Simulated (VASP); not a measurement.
# Cd3SnO (R-3m) in VASP: single point with PBE

Aim: the single point of Cd3SnO with PBE.

All numbers are computed with VASP 6.6.1; they aren't measurements. Logs are shortened: lines on timing, memory, paths and dates and some standing lists are left out, and cuts for length are marked.

### 1 The cell of the first run

The structure is trigonal, space group R-3m (No. 166). The conventional cell has a = 6.175 Å, b = 6.175 Å, c = 9.729 Å, α = 90.00°, β = 90.00°, γ = 120.00°. Cd (site symmetry 2/m) has 2 O at 2.41 Å and 4 Cd at 3.09 Å and 2 Sn at 3.09 Å within 3.2 Å. Within 4.1 Å of Sn (site symmetry -3m) lie 12 Cd at 3.09 to 3.70 Å and 6 O at 3.92 Å. Within 3.2 Å of O (site symmetry -3m) lie 6 Cd at 2.41 Å.

The cell was generated, and may not be a known phase.

### 2 Single point, PBE

INCAR

```
SYSTEM = Cd3SnO
ALGO = Normal ; EDIFF = 1E-6
ENCUT = 600 ; GGA = PE
GGA_COMPAT = .FALSE. ; ISIF = 2
ISMEAR = 0 ; LASPH = .TRUE.
LCHARG = .FALSE. ; LREAL = .FALSE.
LWAVE = .FALSE. ; NBANDS = 36
NELM = 120 ; PREC = Accurate
SIGMA = 0.15
```

KPOINTS

```
k-points
0
G
  3 3 3
  0 0 0
```

POSCAR

```
Cd3SnO
1.0
    3.0874779046      1.7825562002      3.2431441091
   -3.0874779046      1.7825562002      3.2431441091
    0.0000000000     -3.5651123977      3.2431441105
Cd Sn O
3 1 1
Direct
    0.5000000000      0.5000000000      0.0000000000
    0.0000000000      0.5000000000      0.5000000000
    0.5000000000      0.0000000000      0.5000000000
    0.0000000000      0.0000000000      0.0000000000
    0.5000000000      0.5000000000      0.5000000000
```

Potentials or basis: VASP PAW PBE potentials, release 64 (Cd, Sn_d, O).

Run with:

```
$ cat potpaw_PBE.64/Cd/POTCAR potpaw_PBE.64/Sn_d/POTCAR potpaw_PBE.64/O/POTCAR > POTCAR
$ mpirun -np 1 vasp_std > vasp.out
```

OUTCAR:

```text
SYSTEM = Cd3SnO
   EDIFF = 1E-6
   ENCUT = 600
   GGA = PE
   ISIF = 2
   ISMEAR = 0
   LASPH = .TRUE.
   LREAL = .FALSE.
   NELM = 120
   PREC = Accurate

 ion  position               nearest neighbor table
   1  0.500  0.500  0.000-   5 2.41   5 2.41   3 3.09   2 3.09   3 3.09   2 3.09   4 3.09   4 3.09
                             3 3.70   2 3.70   3 3.70   2 3.70   4 3.70   4 3.70
   2  0.000  0.500  0.500-   5 2.41   5 2.41   4 3.09   4 3.09   1 3.09   1 3.09   3 3.09   3 3.09
                             4 3.70   1 3.70   4 3.70   1 3.70   3 3.70   3 3.70
   3  0.500  0.000  0.500-   5 2.41   5 2.41   4 3.09   1 3.09   1 3.09   4 3.09   2 3.09   2 3.09
                             1 3.70   1 3.70   4 3.70   4 3.70   2 3.70   2 3.70
   4  0.000  0.000  0.000-   2 3.09   3 3.09   2 3.09   3 3.09   1 3.09   1 3.09   2 3.70   2 3.70
                             3 3.70   3 3.70   1 3.70   1 3.70
   5  0.500  0.500  0.500-   1 2.41   1 2.41   3 2.41   2 2.41   3 2.41   2 2.41

  LATTYP: Found a trigonal (rhomboedric) cell.
 ALAT       =     4.8195445978
 COS(alpha) =     0.1792220033

  Lattice vectors:

 A1 = (   3.0874779046,   1.7825562002,   3.2431441091)
 A2 = (  -3.0874779046,   1.7825562002,   3.2431441091)
 A3 = (   0.0000000000,  -3.5651123977,   3.2431441105)

Analysis of symmetry for initial positions (statically):
=====================================================================
 Subroutine PRICEL returns:
 Original cell was already a primitive cell.

 Routine SETGRP: Setting up the symmetry group for a
 trigonal (rhombohedral) supercell.

 Subroutine GETGRP returns: Found 12 space group operations
 (whereof 12 operations were pure point group operations)
 out of a pool of 12 trial point group operations.

The static configuration has the point symmetry D_3d.

Analysis of symmetry for dynamics (positions and initial velocities):
=====================================================================
 Subroutine PRICEL returns:
 Original cell was already a primitive cell.

 Routine SETGRP: Setting up the symmetry group for a
 trigonal (rhombohedral) supercell.

 Subroutine GETGRP returns: Found 12 space group operations
 (whereof 12 operations were pure point group operations)
 out of a pool of 12 trial point group operations.

The dynamic configuration has the point symmetry D_3d.

 Subroutine INISYM returns: Found 12 space group operations
 (whereof 12 operations are pure point group operations),
 and found     1 'primitive' translations

[... 83 lines left out ...]
   EDIFFG = 0.1E-04   stopping-criterion for IOM
   NSW    =      0    number of steps for IOM
   IBRION =     -1    ionic relax: 0-MD 1-quasi-New 2-CG
   NFREE  =      0    steps in history (QN), initial steepest desc. (CG)
   ISIF   =      2    stress and relaxation
   ISYM   =      2    0-nonsym 1-usesym 2-fastsym
   POTIM  = 0.5000    time-step for ionic-motion
   TEBEG  =    0.0;   TEEND  =   0.0 temperature during run
   PSTRESS=    0.0 pullay stress
   NELECT =      56.0000    total number of electrons
   NUPDOWN=      -1.0000    fix difference up-down
   EMIN   =  10.00;   EMAX   =-10.00  energy-range for DOS
   EFERMI =   0.00;   METHOD = LEGACY
   ISMEAR =     0;   SIGMA  =   0.15  broadening in eV -4-tet -1-fermi 0-gaus
   EFERMI_NEDOS =   21; number of points for ismear=-14 and -15
   IALGO  =     38    algorithm
   IMIX   =      4    mixing-type and parameters
     AMIX     =   0.40;   BMIX     =  1.00
     AMIX_MAG =   1.60;   BMIX_MAG =  1.00
  volume/ion in A,a.u.               =      21.42       144.54
  Fermi-wavevector in a.u.,A,eV,Ry     =   1.318912  2.492383 23.667744  1.739530
  Thomas-Fermi vector in A             =   2.448848
   LORBIT       =      0    0 simple, 1 ext, 2 COOP (PROOUT), +10 PAW based schemes
   GGA     = PE    functional components
   LHFCALC =     F    Hartree Fock is set to
   AEXX    =    0.0000 exact exchange contribution
   IVDW    =     0    specifies the selected vdW correction
   LEPSILON=     F    determine dielectric tensor
   LRPA    =     F    only Hartree local field effects (RPA)
 non-spin polarized calculation
 Gauss-broadening in eV      SIGMA  =   0.15
  energy-cutoff  :      600.00
  volume of cell :      107.09
 maximum number of plane-waves:      3595
 NGX is ok and might be reduce to    40

 number of electron      56.0000018 magnetization

 Free energy of the ion-electron system (eV)
  ---------------------------------------------------
  ext. energy  EPLUGINS =         0.00000000
  ---------------------------------------------------
  free energy    TOTEN  =       -11.59821279 eV

  energy without entropy =      -11.56650143  energy(sigma->0) =      -11.58235711

 E-fermi :   4.0052     XC(G=0): -10.4437

 val. band max:        3.8058582439   @ k =   0.3333  -0.0000   0.0000
 cond. band min:       4.0373763110   @ k =  -0.3333   0.3333   0.0000
 fundamental gap:      0.2315180671
 Fermi energy:         4.0051745767

 k-point     1 :       0.0000    0.0000    0.0000
  band No.  band energies     occupation
      1     -17.6445      2.00000
      2     -17.6283      2.00000
      3     -17.6283      2.00000
      4     -17.6114      2.00000
      5     -17.6114      2.00000
      6     -14.4107      2.00000
[... 223 lines left out ...]
     35      10.0373      0.00000
     36      10.6540      0.00000

------------------------ aborting loop because EDIFF is reached ----------------------------------------

  FORCE on cell =-STRESS in cart. coord.  units (eV):
  Direction    XX          YY          ZZ          XY          YZ          ZX
  --------------------------------------------------------------------------------------
  -------------------------------------------------------------------------------------
  Total        0.4887555      0.4887555      0.1548273      0.0000000     -0.0000000      0.0000000
  in kB        7.3120244      7.3120244      2.3162935      0.0000000     -0.0000000      0.0000000
  external PRESSURE =       5.6467807 kB  Pullay stress =       0.0000000 kB

 VOLUME and BASIS-vectors are now :
 -----------------------------------------------------------------------------
  energy-cutoff  :      600.00
  volume of cell :      107.09
      direct lattice vectors                 reciprocal lattice vectors
     3.087477905  1.782556200  3.243144109     0.161944479  0.093498688  0.102780919
    -3.087477905  1.782556200  3.243144109    -0.161944479  0.093498688  0.102780919
     0.000000000 -3.565112398  3.243144110     0.000000000 -0.186997377  0.102780919

 POSITION                                       TOTAL-FORCE (eV/Angst)
 -----------------------------------------------------------------------------------
      0.00000      1.78256      3.24314         0.000000      0.000000     -0.000000
     -1.54374     -0.89128      3.24314         0.000000      0.000000     -0.000000
      1.54374     -0.89128      3.24314         0.000000     -0.000000      0.000000
      0.00000      0.00000      0.00000         0.000000      0.000000      0.000000
      0.00000      0.00000      4.86472        -0.000000     -0.000000      0.000000
 -----------------------------------------------------------------------------------
    total drift:                               -0.000000      0.000000     -0.000000

  FREE ENERGIE OF THE ION-ELECTRON SYSTEM (eV)
  ---------------------------------------------------
  free  energy   TOTEN  =       -11.5982127909 eV

  energy  without entropy=      -11.5665014297  energy(sigma->0) =      -11.58235711
```

OSZICAR:

```text
N       E                     dE             d eps       ncg     rms          rms(c)
DAV:   1     0.627964261668E+03    0.62796E+03   -0.30090E+04   456   0.211E+03
DAV:   2     0.565046864038E+02   -0.57146E+03   -0.55407E+03   432   0.595E+02
DAV:   3    -0.115322349161E+02   -0.68037E+02   -0.66114E+02   496   0.167E+02
DAV:   4    -0.144665512222E+02   -0.29343E+01   -0.29240E+01   476   0.339E+01
DAV:   5    -0.145248299260E+02   -0.58279E-01   -0.58272E-01   492   0.508E+00    0.116E+01
DAV:   6    -0.123051171459E+02    0.22197E+01   -0.20087E+01   624   0.317E+01    0.106E+01
DAV:   7    -0.116248847444E+02    0.68023E+00   -0.77110E+00   512   0.100E+01    0.592E+00
DAV:   8    -0.115989740740E+02    0.25911E-01   -0.52850E-01   448   0.358E+00    0.204E+00
DAV:   9    -0.115989985924E+02   -0.24518E-04   -0.44881E-02   496   0.133E+00    0.334E-01
DAV:  10    -0.115981839561E+02    0.81464E-03   -0.14592E-02   500   0.487E-01    0.143E-01
DAV:  11    -0.115982146755E+02   -0.30719E-04   -0.16931E-03   460   0.189E-01    0.340E-02
DAV:  12    -0.115982111380E+02    0.35375E-05   -0.24021E-04   480   0.695E-02    0.192E-02
DAV:  13    -0.115982130422E+02   -0.19042E-05   -0.11615E-05   468   0.179E-02    0.520E-03
DAV:  14    -0.115982127909E+02    0.25130E-06   -0.70528E-06   380   0.119E-02
   1 F= -.11598213E+02 E0= -.11582357E+02  d E =-.317114E-01
```

stdout:

```text
POSCAR found type information on POSCAR CdSnO
 POSCAR found :  3 types and       5 ions
 scaLAPACK will be used
 LDA part: xc-table for (Slater+PW92), standard interpolation
 POSCAR, INCAR and KPOINTS ok, starting setup
 FFT: planning ... GRIDC
 FFT: planning ... GRID_SOFT
 FFT: planning ... GRID
 WAVECAR not read
 entering main loop
```

It took 34 s on 1 thread of Intel Xeon 8481C, shared host; peak memory 0.25 GiB.

Results:

```yaml
Free_energy: -11.5982 eV
Pressure: 0.6 GPa
Band_gap_on_the_k_mesh: zero (bands 28 and 29 overlap by 1.03 eV)
```

Levels at points of the mesh, in eV from the Fermi level:
```
           k point  band 24  band 25  band 26  band 27  band 28  band 29  band 30  band 31  band 32  band 33
(0.00, 0.00, 0.00)    -4.47    -4.47    -1.36    -1.10    -1.10    -0.43     0.05     0.05     3.28     5.07
```

Caveat: the k points lie up to 0.45 Å⁻¹ apart, too coarse for converged energies and pressures of a metal; spin-orbit coupling is left out, which moves the levels of the heavy elements.

The gap in the log of VASP goes by the Fermi energy; the results here count the filled bands.